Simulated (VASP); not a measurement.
A run of VASP 6.6.1 is set up as follows.

File INCAR:

```
ALGO = Normal
EDIFF = 1E-8
ENCUT = 500
GGA = PS
GGA_COMPAT = False
IBRION = 6
ISIF = 3
ISMEAR = -1
LASPH = True
LCHARG = True
LREAL = False
LWAVE = False
NELM = 120
NFREE = 2
NSW = 1
POTIM = 0.015
PREC = Accurate
SIGMA = 0.05
```

KPOINTS

```
k-points
0
Gamma
  6 6 6
```

File POSCAR:

```
Bi
1.0
    2.2675000000      1.3091417354      3.9380000000
   -2.2675000000      1.3091417354      3.9380000000
    0.0000000000     -2.6182834708      3.9380000000
Bi
2
Direct
    0.7660000000      0.7660000000      0.7660000000
    0.2340000000      0.2340000000      0.2340000000
```

Potentials or basis: VASP PAW PBE potentials, release 64 (Bi_d).

Command:

```bash
$ cat potpaw_PBE.64/Bi_d/POTCAR > POTCAR
$ mpirun -np 1 vasp_std > vasp.out
```

Task: What does it give for the Voigt bulk modulus?

Result: 39 GPa.

Task: Estimate the highest phonon frequency at Γ.

Result: 108 cm⁻¹.

Elastic tensor in Voigt notation (GPa, in the Cartesian axes of the cell as first typed):
```
67 33 25  3  0  0
33 67 25 -3  0  0
25 25 44  0  0  0
 3 -3  0  1  0  0
 0  0  0  0  1  3
 0  0  0  0  3 17
```

Pressure term: the cell is under a tension of 0.35 GPa (a pressure of −0.35 GPa), the mean of the first three numbers on OUTCAR's first "in kB" line. By the convention of its IBRION = 6 tables, VASP leaves the pressure out of the nine constants of the upper-left block (C11, C12, …, C33). The slopes of stress against strain, which give the moduli and decide stability, include it. So 0.35 GPa was taken from those nine, and the others, such as C44, are unchanged. That makes C11 67 GPa in place of 68.

Caveat: the PAW data sets were made with another functional, which shifts forces and pressure a little.

The PBEsol elastic-constant run behind this (2 atoms in its input) took 7.7 min of wall time on one MPI rank of Intel Xeon 6975P-C (Granite Rapids). The host was shared, so the time is rough.
